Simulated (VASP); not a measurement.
**YTl4P: single point with PBE**

Crystal: YTl4P.

```
CELL_PARAMETERS angstrom
6.33817 0.00000 0.00000
0.00000 6.33817 0.00000
0.00000 0.00000 6.33817
ATOMIC_POSITIONS crystal
Y 0.50000 0.50000 0.50000
Tl 0.23255 0.23255 0.23255
Tl 0.76745 0.76745 0.23255
Tl 0.76745 0.23255 0.76745
Tl 0.23255 0.76745 0.76745
P 0.00000 0.00000 0.00000
```

The cell was generated, and may not be a known phase.

* Program: VASP 6.6.1
* Task: single point
* Functional: PBE
* Potentials or basis: VASP PAW PBE potentials, release 64 (Y_sv, Tl_d, P)
* Cutoff: 500 eV
* k mesh: 3 × 3 × 3
* Occupations: gaussian, width 0.2 eV
* Spin: no spin polarisation
* Dipole correction: no
* Further INCAR settings: ALGO = Normal; EDIFF = 1e-06; NBANDS = 43

The pressure is 0.2 GPa and the largest force is 0.042 eV/Å. The band gap on the k mesh is 0.18 eV (least direct gap 0.25 eV).

Forces on the atoms (eV/Å):
```
Y    0.000  0.000  0.000
Tl   0.024  0.024  0.024
Tl  -0.024 -0.024  0.024
Tl  -0.024  0.024 -0.024
Tl   0.024 -0.024 -0.024
P    0.000  0.000  0.000
```

Levels at points of the mesh, in eV from the valence-band top:
```tsv
k point	band 32	band 33	band 34	band 35	band 36	band 37
(0.00, 0.00, 0.00)	-1.54	-0.90	-0.90	1.67	1.67	1.67
```

Wall time 100 s on 1 thread of Intel Xeon 8259CL, on a shared host, peak memory 0.34 GiB.

Caveat: spin-orbit coupling is left out, which moves the levels of the heavy elements; an odd mesh through Γ misses points on the zone boundary, where band edges can lie.
